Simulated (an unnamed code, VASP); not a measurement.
## One calculation of Rh, two programs

```xyz
4
Lattice="4.0012 0.0000 0.0000 0.0000 4.0012 0.0000 0.0000 0.0000 4.0012" Properties=species:S:1:pos:R:3 pbc="T T T"
Rh    0.1200    0.1200    0.1200
Rh    1.8806    3.8811    2.1206
Rh    2.1206    1.8806    3.8811
Rh    3.8811    2.1206    1.8806
```

Alike in both runs: task relaxation of cell and atoms; functional PBE; k mesh 4 × 4 × 4; occupations gaussian, width 0.1 eV; no spin polarisation.

```csv
,VASP,unnamed code
version,VASP 6.6.1,unnamed code
potentials or method,"VASP PAW PBE potentials, release 64 (Rh_pv)","scalar-relativistic, plane waves, PAW"
plane-wave cutoff (eV),600,420
valence electrons in the cell,60,68
```

The unnamed code gave:

* gap on the k mesh at the Fermi level, each at its own relaxed structure (eV): none
* relaxed volume (Å³/atom): 14.13
* relaxed length of the cell vector where the two differ most in proportion (Å): 3.837

**Question.** Estimate VASP's values.

**Answer.** gap on the k mesh at the Fermi level, each at its own relaxed structure (eV): none; relaxed volume (Å³/atom): 14.16; relaxed length of the cell vector where the two differ most in proportion (Å): 3.840.

A gap of «none» marks a metal or a gap that the smearing closes. VASP's potentials hold 60 valence electrons a cell and the unnamed code's 68, so a difference there can come from the potentials and not from the codes.

The k mesh is coarse, so the values compare programs but aren't converged.
